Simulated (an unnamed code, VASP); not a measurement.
**One calculation of NiO, two programs**

POSCAR

```
NiO
1.0
    0.0000000000      2.0931687937      2.0931687937
    2.0931687937      0.0000000000      2.0931687937
    2.0931687937      2.0931687937      0.0000000000
Ni O
1 1
Direct
    0.0000000000      0.0000000000      0.0000000000
    0.5000000000      0.5000000000      0.5000000000
```

The input INCAR.step1:

```
PREC     = Accurate       # precision mode
ENCUT    = 770            # plane-wave cutoff, eV
ISMEAR   = 0              # smearing method
SIGMA    = 0.1            # smearing width, eV
LREAL    = F              # projectors in reciprocal space
LASPH    = T              # aspherical terms in the spheres
NELM     = 200            # most SCF steps
ISPIN    = 2              # spin polarisation
MAGMOM   = 2 0            # initial moments
LMAXMIX  = 4              # l up to which the mixer works
NBANDS   = 23             # bands
GGA      = PE             # functional
ALGO     = Normal         # electronic algorithm
EDIFF    = 1E-5           # SCF threshold, eV
LWAVE    = T              # write WAVECAR
LCHARG   = F              # write CHGCAR
GGA_COMPAT= F
```

INCAR.step2

```
PREC     = Accurate       # precision mode
ENCUT    = 770            # plane-wave cutoff, eV
EDIFF    = 1E-6           # SCF threshold, eV
ISMEAR   = 0              # smearing method
SIGMA    = 0.1            # smearing width, eV
LREAL    = F              # projectors in reciprocal space
LASPH    = T              # aspherical terms in the spheres
NELM     = 200            # most SCF steps
ALGO     = Normal         # electronic algorithm
ISIF     = 2              # what is computed and relaxed
LWAVE    = F              # write WAVECAR
LCHARG   = F              # write CHGCAR
ISPIN    = 2              # spin polarisation
MAGMOM   = 2 0            # initial moments
LORBIT   = 11             # projections on sites
LMAXMIX  = 4              # l up to which the mixer works
METAGGA  = R2SCAN         # meta-GGA
LMIXTAU  = T            
NBANDS   = 23             # bands
ISTART   = 1            
GGA_COMPAT= F
```

The input KPOINTS:

```
regular mesh
0
Gamma
  8 8 8
```

Input for the unnamed code:

```yaml
crystal:
  lattice:
    - [0.0, 2.0931687937, 2.0931687937]
    - [2.0931687937, 0.0, 2.0931687937]
    - [2.0931687937, 2.0931687937, 0.0]
  atoms:
    - { symbol: Ni, position: [0.0, 0.0, 0.0], spin: 2.0 }
    - { symbol: O, position: [0.5, 0.5, 0.5] }
basis:
  ecutwfc: 500
kpoints:
  mp_grid: { grid: [8, 8, 8] }
hamiltonian:
  xc: r2scan
scf:
  occupations: { method: gaussian, width: 0.1 }
  lower_state_search: "off"
output:
  forces: true
  stress: true
  eigenvalues: true
  populations: true
magnetization:
  spin_polarized: true
```

Alike in both runs: task single point; functional r2SCAN; k mesh 8 × 8 × 8; occupations gaussian, width 0.1 eV; collinear spin.

```csv
,VASP,unnamed code
version,VASP 6.6.1,unnamed code
potentials or method,"VASP PAW PBE potentials, release 64 (Ni_sv_GW, O)","scalar-relativistic, plane waves, PAW"
plane-wave cutoff (eV),770,500
valence electrons in the cell,24,24
```

```tsv
	VASP	unnamed code	unnamed code less VASP
gap on the k mesh at the Fermi level (eV)	0.84	0.82	-0.025
least direct gap on the mesh (eV)	1.86	1.83	-0.034
pressure (GPa)	-0.4	0.4	+0.80
net moment per atom (μB)	1.00	1.00	0.000
size of the moment on the site where the two differ most (μB)	1.70	1.67	-0.034
```

VASP's potentials were made for PBE, not for r2SCAN. Site moments also hang on the region over which each program counts them. The unnamed code's warnings: stability check not made.

How long it took:

- unnamed code: 3 s of wall time on 1 thread of an Intel Xeon 6975P-C (Granite Rapids), started by `dft run input.yaml --threads 1 --pin off --max-ram 2560MiB --backend cpu --events-out ev --progress --plain --runs-dir out`.

Each time is that of a single run on a shared host, so it is rough. A run may also have computed things that aren't shown. The unnamed code was a development build.
